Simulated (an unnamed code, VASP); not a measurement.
**Tl5Ga in VASP and in the unnamed code**

The input INCAR:

```
SYSTEM = Tl5Ga
  PREC = Accurate
  ENCUT = 520
  EDIFF = 1E-6
  ISMEAR = 0
  SIGMA = 0.1
  LREAL = .FALSE.
  LASPH = .TRUE.
  NELM = 80
  ALGO = Fast
  ISIF = 2
  LWAVE = .FALSE.
  LCHARG = .FALSE.
  GGA = PE
  NBANDS = 48
```

The input KPOINTS:

```
regular mesh
0
G
  6 6 2
  0 0 0
```

Contents of POSCAR:

```
Tl5Ga
1.0
    5.6403674600      0.0000000000      0.0000000000
   -2.8201837300      4.8847015100      0.0000000000
    0.0000000000      0.0000000000      7.6922202000
Tl Ga
5 1
Direct
    0.0000000000      0.0000000000      0.3039052600
    0.0000000000      0.0000000000      0.6960947400
    0.5000000000      0.0000000000      0.0000000000
    0.0000000000      0.5000000000      0.0000000000
    0.5000000000      0.5000000000      0.0000000000
    0.0000000000      0.0000000000      0.0000000000
```

Input for the unnamed code:

```yaml
crystal:
  lattice:
    - [5.64036746, 0.0, 0.0]
    - [-2.82018373, 4.88470151, 0.0]
    - [0.0, 0.0, 7.6922202]
  atoms:
    - { symbol: Tl, position: [0.0, 0.0, 0.30390526] }
    - { symbol: Tl, position: [0.0, 0.0, 0.69609474] }
    - { symbol: Tl, position: [0.5, 0.0, 0.0] }
    - { symbol: Tl, position: [0.0, 0.5, 0.0] }
    - { symbol: Tl, position: [0.5, 0.5, 0.0] }
    - { symbol: Ga, position: [0.0, 0.0, 0.0] }
basis:
  ecutwfc: 420
kpoints:
  mp_grid: { grid: [6, 6, 2] }
hamiltonian:
  xc: pbe
scf:
  occupations: { method: gaussian, width: 0.1 }
  lower_state_search: "off"
output:
  forces: true
  stress: true
  eigenvalues: true
```

Alike in both runs: task single point; functional PBE; k mesh 6 × 6 × 2; occupations gaussian, width 0.1 eV; no spin polarisation.

|  | VASP | unnamed code |
| --- | --- | --- |
| version | VASP 6.6.1 | unnamed code |
| potentials or method | VASP PAW PBE potentials, release 64 (Tl_d, Ga_d) | scalar-relativistic, plane waves, PAW |
| plane-wave cutoff (eV) | 520 | 420 |
| valence electrons in the cell | 78 | 78 |

The unnamed code gave:

| Property | Result |
| --- | --- |
| gap on the k mesh at the Fermi level (eV) | none |
| pressure (GPa) | 14.5 |
| traceless stress, the component that is largest in VASP (GPa) | 0.25 |
| rms of the force components (eV/Å) | 1.231 |

Problem. Which values does VASP return?

Solution. gap on the k mesh at the Fermi level (eV): none; pressure (GPa): 14.5; traceless stress, the component that is largest in VASP (GPa): 0.29; rms of the force components (eV/Å): 1.243.

Atom by atom the forces differ by 0.012 eV/Å (rms over components). A gap of «none» marks a metal or a gap that the smearing closes.

The k mesh is coarse, so the values compare programs but aren't converged. Spin-orbit coupling is off throughout.

Run times:

- unnamed code: 5.3 s of wall time on 1 thread of an AMD EPYC 7B13 (Zen 3), started by `dft run input.yaml --threads 1 --pin off --max-ram 2560MiB --backend cpu --events-out ev --progress --plain --runs-dir out`.

Each time is that of a single run on a shared host, so it is rough. A run may also have computed things that aren't shown. The unnamed code was a development build.
